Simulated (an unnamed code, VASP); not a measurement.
# Two plane-wave programs on Y4I

The input INCAR:

```
PREC = Accurate
ENCUT = 520
EDIFF = 1E-7
ISMEAR = 0
SIGMA = 0.1
LREAL = False
LASPH = True
NELM = 80
ALGO = Normal
ISIF = 2
LWAVE = False
LCHARG = False
GGA = PE
NBANDS = 34
```

The input KPOINTS:

```
regular mesh
0
Gamma
  6 6 6
```

The input POSCAR:

```
Y4I
1.0
   -2.5203669500      2.5203669500      4.8013727400
    2.5203669500     -2.5203669500      4.8013727400
    2.5203669500      2.5203669500     -4.8013727400
Y I
4 1
Direct
    0.7556089200      0.7556089200      0.0000000000
    0.5000000000      0.0000000000      0.5000000000
    0.0000000000      0.5000000000      0.5000000000
    0.2443910800      0.2443910800      0.0000000000
    0.0000000000      0.0000000000      0.0000000000
```

Input for the unnamed code:

```yaml
crystal:
  lattice:
    - [-2.52036695, 2.52036695, 4.80137274]
    - [2.52036695, -2.52036695, 4.80137274]
    - [2.52036695, 2.52036695, -4.80137274]
  atoms:
    - { symbol: "Y", position: [0.75560892, 0.75560892, 0.0] }
    - { symbol: "Y", position: [0.5, 0.0, 0.5] }
    - { symbol: "Y", position: [0.0, 0.5, 0.5] }
    - { symbol: "Y", position: [0.24439108, 0.24439108, 0.0] }
    - { symbol: I, position: [0.0, 0.0, 0.0] }
basis:
  ecutwfc: 420
kpoints:
  mp_grid: { grid: [6, 6, 6] }
hamiltonian:
  xc: pbe
scf:
  occupations: { method: gaussian, width: 0.1 }
  lower_state_search: "off"
output:
  forces: true
  stress: true
  eigenvalues: true
```

Change from the starting cell: species swapped into the SnF4 type (I4/mmm, No. 139).

Alike in both runs: task single point; functional PBE; k mesh 6 × 6 × 6; occupations gaussian, width 0.1 eV; no spin polarisation.

```csv
,VASP,unnamed code
version,VASP 6.6.1,unnamed code
potentials or method,"VASP PAW PBE potentials, release 64 (Y_sv, I)","scalar-relativistic, plane waves, PAW"
plane-wave cutoff (eV),520,420
valence electrons in the cell,51,61
```

|  | VASP | unnamed code | unnamed code less VASP |
| --- | --- | --- | --- |
| gap on the k mesh at the Fermi level (eV) | none | none | - |
| rms of the force components (eV/Å) | 3.504 | 3.510 | +0.0058 |

Atom by atom the forces differ by 0.006 eV/Å (rms over components). A gap of «none» marks a metal or a gap that the smearing closes. VASP's potentials hold 51 valence electrons a cell and the unnamed code's 61, so a difference there can come from the potentials and not from the codes.

Spin-orbit coupling is off throughout.

Time and hardware:

- unnamed code: 18 s of wall time on 1 thread of an Intel Xeon at 2.5 GHz (Skylake/Cascade Lake), started by `dft run input.yaml --threads 1 --pin off --max-ram 2560MiB --backend cpu --events-out ev --progress --plain --runs-dir out`.

Each run was timed once on a host shared with other jobs, which can slow it. A run may also have computed things that aren't shown. The unnamed code was a development build.
